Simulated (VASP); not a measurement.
# Ti23O48 (a cell with a defect) in VASP: single point with PBEsol

Aim: the single point of Ti23O48 (a cell with a defect) with PBEsol.

Everything below comes from runs of VASP 6.6.1. Logs are shortened: lines on timing, memory, paths and dates and some standing lists are left out, and cuts for length are marked.

### 1 The cell of the first run

The cell holds a defect, 71 atoms: a = 9.183 Å, b = 9.183 Å, c = 8.817 Å, α = 90.00°, β = 90.00°, γ = 90.00°.

### 2 Single point, PBEsol

Contents of INCAR:

```
PREC = Accurate
ENCUT = 520
EDIFF = 1E-6
ISMEAR = -1
SIGMA = 0.05
LREAL = Auto
LASPH = T
NELM = 120
ALGO = Normal
ISIF = 2
LWAVE = F
LCHARG = F
GGA = PS
NBANDS = 323
GGA_COMPAT = F
```

Contents of KPOINTS:

```
regular mesh
0
Gamma
  1 1 1
```

Contents of POSCAR:

```
Ti23O48
1.0
    9.1828280000      0.0000000000      0.0000000000
    0.0000000000      9.1828280000      0.0000000000
    0.0000000000      0.0000000000      8.8166120000
Ti O
23 48
Direct
    0.0022620000      0.0021180000      0.0012730000
    0.0012050000      0.0013650000      0.3333000000
    0.0019910000      0.0022140000      0.6654350000
    0.9968210000      0.4970730000      0.0010100000
    0.9963800000      0.4952900000      0.3338620000
    0.9966100000      0.4968580000      0.6668270000
    0.4969290000      0.9969150000      0.0008860000
    0.4961500000      0.9955720000      0.3338590000
    0.4969660000      0.9969430000      0.6668370000
    0.5023330000      0.5022660000      0.0130730000
    0.5025290000      0.5025930000      0.6540560000
    0.2575660000      0.2570980000      0.1720700000
    0.2576370000      0.2571990000      0.4954030000
    0.2490180000      0.2492030000      0.8335900000
    0.2519640000      0.7419540000      0.1685540000
    0.2515960000      0.7420650000      0.4987880000
    0.2530330000      0.7424600000      0.8336930000
    0.7419370000      0.2518870000      0.1685840000
    0.7418030000      0.2518510000      0.4988200000
    0.7426540000      0.2530000000      0.8337250000
    0.7448410000      0.7444570000      0.1724570000
    0.7450120000      0.7445800000      0.4946150000
    0.7564410000      0.7564220000      0.8337390000
    0.1525950000      0.1525890000      0.9996730000
    0.1516130000      0.1516230000      0.3336950000
    0.1525380000      0.1526440000      0.6675370000
    0.1459640000      0.6551990000      0.9983350000
    0.1490710000      0.6525610000      0.3335320000
    0.1459840000      0.6551240000      0.6689130000
    0.6550960000      0.1460530000      0.9983430000
    0.6526970000      0.1489140000      0.3335180000
    0.6550680000      0.1460340000      0.6689740000
    0.6527450000      0.6527600000      0.9975130000
    0.6576650000      0.6576840000      0.3336650000
    0.6527270000      0.6526880000      0.6697280000
    0.3485890000      0.3485300000      0.9978980000
    0.3436370000      0.3438110000      0.3335860000
    0.3485750000      0.3485370000      0.6694250000
    0.3449420000      0.8533630000      0.9985570000
    0.3465110000      0.8499840000      0.3336660000
    0.3449300000      0.8533220000      0.6685430000
    0.8533370000      0.3450330000      0.9985490000
    0.8500560000      0.3463820000      0.3336930000
    0.8532890000      0.3449540000      0.6685690000
    0.8488760000      0.8489060000      0.0001890000
    0.8494960000      0.8495510000      0.3336400000
    0.8487540000      0.8489350000      0.6669570000
    0.0992450000      0.4042280000      0.1665950000
    0.0992720000      0.4042340000      0.5006690000
    0.0991980000      0.4034130000      0.8336540000
    0.0976670000      0.9034080000      0.1658580000
    0.0975790000      0.9033640000      0.5014590000
    0.0981310000      0.9027300000      0.8335330000
    0.6069860000      0.3929730000      0.1489290000
    0.6065920000      0.3926870000      0.5182830000
    0.6000760000      0.3998760000      0.8335920000
    0.5957350000      0.9008780000      0.1665930000
    0.5957720000      0.9009390000      0.5007280000
    0.5969680000      0.9011000000      0.8336220000
    0.4042410000      0.0992510000      0.1668500000
    0.4042800000      0.0992870000      0.5004190000
    0.4031730000      0.0993160000      0.8336630000
    0.3929660000      0.6069310000      0.1488400000
    0.3926630000      0.6069110000      0.5186180000
    0.3998530000      0.6000790000      0.8336010000
    0.9033940000      0.0977040000      0.1656850000
    0.9032580000      0.0976080000      0.5014180000
    0.9026520000      0.0981500000      0.8336790000
    0.9009170000      0.5957180000      0.1668280000
    0.9009840000      0.5957970000      0.5004990000
    0.9009830000      0.5972680000      0.8336200000
```

Potentials or basis: VASP PAW PBE potentials, release 64 (Ti_sv, O).

Started as:

```
$ cat potpaw_PBE.64/Ti_sv/POTCAR potpaw_PBE.64/O/POTCAR > POTCAR
$ mpirun -np 1 vasp_gam > vasp.out
```

OUTCAR:

```text
PREC = Accurate
   ENCUT = 520
   EDIFF = 1E-6
   ISMEAR = -1
   LREAL = Auto
   LASPH = T
   NELM = 120
   ISIF = 2
   GGA = PS

 ion  position               nearest neighbor table
   1  0.002  0.002  0.001-  51 1.92  66 1.92  53 1.95  68 1.95  24 1.95  45 1.99
   2  0.001  0.001  0.333-  51 1.94  66 1.94  67 1.95  52 1.95  25 1.95  46 1.97
   3  0.002  0.002  0.665-  67 1.92  52 1.92  68 1.95  53 1.95  26 1.95  47 1.99
   4  0.997  0.497  0.001-  42 1.92  69 1.93  48 1.93  71 1.95  50 1.95  27 2.00
   5  0.996  0.495  0.334-  43 1.92  49 1.94  48 1.94  70 1.94  69 1.95  28 2.01
   6  0.997  0.497  0.667-  44 1.92  70 1.94  49 1.94  71 1.95  50 1.95  29 2.00
   7  0.497  0.997  0.001-  39 1.92  57 1.93  60 1.94  59 1.95  62 1.95  30 2.00
   8  0.496  0.996  0.334-  40 1.92  58 1.94  57 1.94  61 1.94  60 1.95  31 2.01
   9  0.497  0.997  0.667-  41 1.92  58 1.94  61 1.94  59 1.94  62 1.95  32 2.00
  10  0.502  0.502  0.013-  63 1.83  54 1.83  33 1.96  36 2.00  56 2.05  65 2.05
  11  0.503  0.503  0.654-  64 1.83  55 1.83  35 1.95  38 2.00  65 2.05  56 2.05
  12  0.258  0.257  0.172-  37 1.81  36 1.94  25 1.98  60 1.98  48 1.99  24 2.04  13 2.85
  13  0.258  0.257  0.495-  37 1.81  38 1.94  61 1.98  25 1.98  49 1.98  26 2.04  12 2.85
  14  0.249  0.249  0.834-  26 1.93  24 1.93  38 1.94  36 1.94  50 1.97  62 1.97
  15  0.252  0.742  0.169-  63 1.80  28 1.92  27 1.96  40 1.96  39 2.01  51 2.05  16 2.91
  16  0.252  0.742  0.499-  64 1.80  28 1.92  29 1.96  40 1.96  41 2.00  52 2.05  15 2.91
  17  0.253  0.742  0.834-  65 1.88  27 1.93  29 1.93  39 1.97  41 1.97  53 2.05
[... 40 lines left out ...]
  58  0.596  0.901  0.501-   9 1.94   8 1.94  22 1.99
  59  0.597  0.901  0.834-   9 1.94   7 1.95  23 1.98
  60  0.404  0.099  0.167-   7 1.94   8 1.95  12 1.98
  61  0.404  0.099  0.500-   9 1.94   8 1.94  13 1.98
  62  0.403  0.099  0.834-   9 1.95   7 1.95  14 1.97
  63  0.393  0.607  0.149-  15 1.80  10 1.83
  64  0.393  0.607  0.519-  16 1.80  11 1.83
  65  0.400  0.600  0.834-  17 1.88  10 2.05  11 2.05
  66  0.903  0.098  0.166-   1 1.92   2 1.94  18 2.05
  67  0.903  0.098  0.501-   3 1.92   2 1.95  19 2.05
  68  0.903  0.098  0.834-   1 1.95   3 1.95  20 2.04
  69  0.901  0.596  0.167-   4 1.93   5 1.95  21 1.98
  70  0.901  0.596  0.500-   6 1.94   5 1.94  22 1.98
  71  0.901  0.597  0.834-   6 1.95   4 1.95  23 1.97

  LATTYP: Found a simple tetragonal cell.
 ALAT       =     9.1828280000
 C/A-ratio  =     0.9601194752

  Lattice vectors:

 A1 = (   9.1828280000,   0.0000000000,   0.0000000000)
 A2 = (   0.0000000000,   9.1828280000,   0.0000000000)
 A3 = (   0.0000000000,   0.0000000000,   8.8166120000)

Analysis of symmetry for initial positions (statically):
=====================================================================
 Subroutine PRICEL returns:
 Original cell was already a primitive cell.

 Routine SETGRP: Setting up the symmetry group for a
 simple tetragonal supercell.

 Subroutine GETGRP returns: Found  1 space group operations
 (whereof  1 operations were pure point group operations)
 out of a pool of 16 trial point group operations.

The static configuration has the point symmetry C_1 .

Analysis of symmetry for dynamics (positions and initial velocities):
=====================================================================
 Subroutine PRICEL returns:
 Original cell was already a primitive cell.

 Routine SETGRP: Setting up the symmetry group for a
 simple tetragonal supercell.

 Subroutine GETGRP returns: Found  1 space group operations
 (whereof  1 operations were pure point group operations)
 out of a pool of 16 trial point group operations.

The dynamic configuration has the point symmetry C_1 .

 Subroutine INISYM returns: Found  1 space group operations
 (whereof  1 operations are pure point group operations),
 and found     1 'primitive' translations

----------------------------------------------------------------------------------------

                                     Primitive cell

  volume of cell :     743.4549

[... 166 lines left out ...]
     0.108898914  0.000000000  0.000000000     1.000000000  0.000000000  0.000000000
     0.000000000  0.108898914  0.000000000     0.000000000  1.000000000  0.000000000
     0.000000000  0.000000000  0.113422253     0.000000000  0.000000000  1.000000000

  Length of vectors
     0.108898914  0.108898914  0.113422253

  Shift w.r.t. Gamma in fractional coordinates (k-lattice)
     0.000000000  0.000000000  0.000000000

 Subroutine IBZKPT returns following result:
 ===========================================

 Found      1 irreducible k-points:

 Following reciprocal coordinates:
            Coordinates               Weight
  0.000000  0.000000  0.000000      1.000000
   k-points           NKPTS =      1   k-points in BZ     NKDIM =      1   number of bands    NBANDS=    323
   number of dos      NEDOS =    301   number of ions     NIONS =     71
   total plane-waves  NPLWV = 343000
   dimension x,y,z NGX =    70 NGY =   70 NGZ =   70
   dimension x,y,z NGXF=   140 NGYF=  140 NGZF=  140
   ions per type =              23  48
   NGX,Y,Z   is equivalent  to a cutoff of  12.67, 12.67, 13.20 a.u.
   NGXF,Y,Z  is equivalent  to a cutoff of  25.35, 25.35, 26.40 a.u.
 SYSTEM =  unknown system
   PREC   = accura    normal or accurate (medium, high low for compatibility)
   ISTART =      0    job   : 0-new  1-cont  2-samecut
   ICHARG =      2    charge: 1-file 2-atom 10-const
   ISPIN  =      1    spin polarized calculation?
   LNONCOLLINEAR =      F non collinear calculations
   LSORBIT =      F    spin-orbit coupling
   LASPH  =      T    aspherical Exc in radial PAW
   ENCUT  =  520.0 eV  38.22 Ry    6.18 a.u.  17.07 17.07 16.39*2*pi/ulx,y,z
   NELM   =    120;   NELMIN=  2; NELMDL= -5     # of ELM steps
   EDIFF  = 0.1E-05   stopping-criterion for ELM
   LREAL  =      T    real-space projection
   EDIFFG = 0.1E-04   stopping-criterion for IOM
   NSW    =      0    number of steps for IOM
   IBRION =     -1    ionic relax: 0-MD 1-quasi-New 2-CG
   NFREE  =      0    steps in history (QN), initial steepest desc. (CG)
   ISIF   =      2    stress and relaxation
   ISYM   =      2    0-nonsym 1-usesym 2-fastsym
   POTIM  = 0.5000    time-step for ionic-motion
   TEBEG  =    0.0;   TEEND  =   0.0 temperature during run
   PSTRESS=    0.0 pullay stress
   NELECT =     564.0000    total number of electrons
   NUPDOWN=      -1.0000    fix difference up-down
   EMIN   =  10.00;   EMAX   =-10.00  energy-range for DOS
   EFERMI =   0.00;   METHOD = LEGACY
   ISMEAR =    -1;   SIGMA  =   0.05  broadening in eV -4-tet -1-fermi 0-gaus
   EFERMI_NEDOS =   21; number of points for ismear=-14 and -15
   IALGO  =     38    algorithm
   IMIX   =      4    mixing-type and parameters
     AMIX     =   0.40;   BMIX     =  1.00
     AMIX_MAG =   1.60;   BMIX_MAG =  1.00
  volume/ion in A,a.u.               =      10.47        70.66
  Fermi-wavevector in a.u.,A,eV,Ry     =   1.493080  2.821512 30.331291  2.229287
  Thomas-Fermi vector in A             =   2.605526
   LORBIT       =      0    0 simple, 1 ext, 2 COOP (PROOUT), +10 PAW based schemes
   GGA     = PS    functional components
   LHFCALC =     F    Hartree Fock is set to
   AEXX    =    0.0000 exact exchange contribution
   IVDW    =     0    specifies the selected vdW correction
   LEPSILON=     F    determine dielectric tensor
   LRPA    =     F    only Hartree local field effects (RPA)
 non-spin polarized calculation
  energy-cutoff  :      520.00
  volume of cell :      743.45
 maximum number of plane-waves:      9999
 NGX is ok and might be reduce to    70

 number of electron     564.0000012 magnetization

 Free energy of the ion-electron system (eV)
  ---------------------------------------------------
  ext. energy  EPLUGINS =         0.00000000
  ---------------------------------------------------
  free energy    TOTEN  =      -649.75740933 eV

  energy without entropy =     -649.58620803  energy(sigma->0) =     -649.67180868

 E-fermi :   3.9688     XC(G=0): -11.6022

 val. band max:        3.9403047352   @ k =   0.0000   0.0000   0.0000
 cond. band min:       3.9817754307   @ k =   0.0000   0.0000   0.0000
 fundamental gap:      0.0414706955
 Fermi energy:         3.9687515480

 k-point     1 :       0.0000    0.0000    0.0000
  band No.  band energies     occupation
      1     -52.3113      2.00000
      2     -52.3103      2.00000
      3     -52.2597      2.00000
      4     -52.2589      2.00000
      5     -52.2435      2.00000
      6     -52.2427      2.00000
[... 286 lines left out ...]
    293       6.8454      0.00000
    294       6.8772      0.00000
 [bands above 294 left out]

------------------------ aborting loop because EDIFF is reached ----------------------------------------

  FORCE on cell =-STRESS in cart. coord.  units (eV):
  Direction    XX          YY          ZZ          XY          YZ          ZX
  --------------------------------------------------------------------------------------
  -------------------------------------------------------------------------------------
  Total        5.3547404      5.3550688     19.5213038     -1.5232266      0.0471262      0.0156312
  in kB       11.5396963     11.5404039     42.0692504     -3.2826190      0.1015589      0.0336859
  external PRESSURE =      21.7164502 kB  Pullay stress =       0.0000000 kB

 VOLUME and BASIS-vectors are now :
 -----------------------------------------------------------------------------
  energy-cutoff  :      520.00
  volume of cell :      743.45
      direct lattice vectors                 reciprocal lattice vectors
     9.182828000  0.000000000  0.000000000     0.108898914  0.000000000  0.000000000
     0.000000000  9.182828000  0.000000000     0.000000000  0.108898914  0.000000000
     0.000000000  0.000000000  8.816612000     0.000000000  0.000000000  0.113422253

 POSITION                                       TOTAL-FORCE (eV/Angst)
 -----------------------------------------------------------------------------------
      0.02077      0.01945      0.01122         0.000479     -0.005592     -0.016240
      0.01107      0.01253      2.93858        -0.002995     -0.002703     -0.009431
      0.01828      0.02033      5.86688         0.009654      0.001061      0.046775
      9.15364      4.56454      0.00890         0.007399      0.006641     -0.019004
      9.14959      4.54816      2.94353         0.020829      0.026723      0.012127
      9.15170      4.56256      5.87915         0.022592      0.022390      0.007555
[... 63 lines left out ...]
      8.27358      5.47110      4.41271        -0.027905      0.035835     -0.007377
      8.27357      5.48461      7.34970        -0.027365      0.018730     -0.000400
 -----------------------------------------------------------------------------------
    total drift:                                0.021114     -0.005073      0.070802

  FREE ENERGIE OF THE ION-ELECTRON SYSTEM (eV)
  ---------------------------------------------------
  free  energy   TOTEN  =      -649.7574093280 eV

  energy  without entropy=     -649.5862080290  energy(sigma->0) =     -649.67180868
```

It took 14 min on 1 thread of Oxide Virtual Turin-like, shared host; peak memory 0.65 GiB.

Results:

| Item | Value |
| --- | --- |
| Free energy | -649.7574 eV |
| Pressure | 2.2 GPa |
| Largest force | 0.112 eV/Å |

Forces in eV/Å, atoms in the order of the input:
```
Ti   0.000 -0.006 -0.016
Ti  -0.003 -0.003 -0.009
Ti   0.010  0.001  0.047
Ti   0.007  0.007 -0.019
Ti   0.021  0.027  0.012
Ti   0.023  0.022  0.008
Ti   0.003  0.008 -0.013
Ti   0.010  0.026  0.004
Ti  -0.002  0.001  0.012
Ti  -0.012 -0.017 -0.038
Ti  -0.011 -0.013  0.028
Ti  -0.028 -0.035 -0.051
Ti  -0.028 -0.031  0.055
Ti  -0.011 -0.011  0.003
Ti  -0.049  0.065 -0.040
Ti  -0.045  0.051  0.050
Ti  -0.047  0.049 -0.017
Ti   0.070 -0.048 -0.048
Ti   0.054 -0.056  0.041
Ti   0.035 -0.039  0.000
Ti   0.028  0.030 -0.039
Ti   0.032  0.034  0.080
Ti  -0.018 -0.005 -0.021
O   -0.003  0.000  0.011
O   -0.001  0.002 -0.003
O   -0.002  0.001 -0.015
O   -0.024 -0.028  0.003
O   -0.038 -0.035 -0.001
O   -0.031 -0.026  0.004
O   -0.026 -0.023 -0.001
O   -0.034 -0.033  0.004
O   -0.021 -0.022 -0.001
O   -0.014 -0.014 -0.012
O   -0.079 -0.074 -0.002
O   -0.006 -0.006  0.000
O    0.026  0.028 -0.002
O    0.078  0.079  0.010
O    0.024  0.028  0.009
O    0.003  0.014  0.003
O    0.003  0.005 -0.004
O    0.006  0.021  0.006
O    0.010  0.003  0.002
O    0.006  0.006  0.002
O    0.009  0.003 -0.001
O    0.004  0.004  0.038
O   -0.003 -0.001 -0.008
O    0.006  0.005 -0.024
O    0.029 -0.033  0.004
O    0.026 -0.030 -0.005
O    0.035 -0.024 -0.001
O    0.042 -0.049  0.019
O    0.040 -0.045 -0.030
O    0.039 -0.037 -0.001
O   -0.033  0.038  0.022
O   -0.020  0.038 -0.038
O   -0.037  0.039  0.009
O    0.044 -0.031  0.003
O    0.041 -0.031 -0.009
O    0.038 -0.038  0.002
O   -0.028  0.026  0.000
O   -0.031  0.026 -0.004
O   -0.015  0.028 -0.001
O    0.035 -0.029  0.022
O    0.036 -0.024 -0.040
O    0.042 -0.042  0.010
O   -0.048  0.042  0.028
O   -0.045  0.044 -0.029
O   -0.037  0.042 -0.003
O   -0.030  0.041  0.002
O   -0.028  0.036 -0.007
O   -0.027  0.019  0.000
```

Caveat: the k points lie up to 0.71 Å⁻¹ apart; the PAW data sets were made with another functional, which shifts forces and pressure a little.
